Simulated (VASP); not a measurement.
Runs of VASP 6.6.1 on Na. The structure is that of space group P6_3/mmc (No. 194), or close to it. The cells are those of the table. This isn't the form of Na at room conditions, which is bcc.

| cell | k mesh | gap on the mesh (eV) | pressure (GPa) |
| --- | --- | --- | --- |
| a = 3.474, b = 3.474, c = 11.276 Å, angles 90.0, 90.0, 120.0°, 4 atoms | 11 × 11 × 3 | none | (b) |
| a = 3.719, b = 3.719, c = 12.073 Å, angles 90.0, 90.0, 120.0°, 4 atoms | 11 × 11 × 3 | none | -0.6 |
| a = 3.576, b = 3.576, c = 11.608 Å, angles 90.0, 90.0, 120.0°, 4 atoms | 11 × 11 × 3 | none | 0.4 |
| a = 3.625, b = 3.625, c = 11.767 Å, angles 90.0, 90.0, 120.0°, 4 atoms | 13 × 13 × 4 | none | (a) |
| a = 3.526, b = 3.526, c = 11.445 Å, angles 90.0, 90.0, 120.0°, 4 atoms | 11 × 11 × 3 | none | 0.9 |

Alike in all rows: task single point; level LDA; potentials or basis VASP PAW LDA potentials, release 64 (Na_pv); no spin polarisation; cutoff (eV) 520; smearing fermi-dirac 0.1 eV.

Estimate the missing entries.

(a) 0.0; (b) 1.4.

A gap of «none» marks levels without a gap at the run's occupations.

Time and hardware: 5 timed runs behind this (LDA single point; inputs of 4 atoms) took 91 s to 3.5 min of wall time each (median 95 s), on one MPI rank of Intel Xeon 8259CL. Launch command: `mpirun -np 1 vasp_std > vasp.out`. The hosts were shared, so the times are rough.
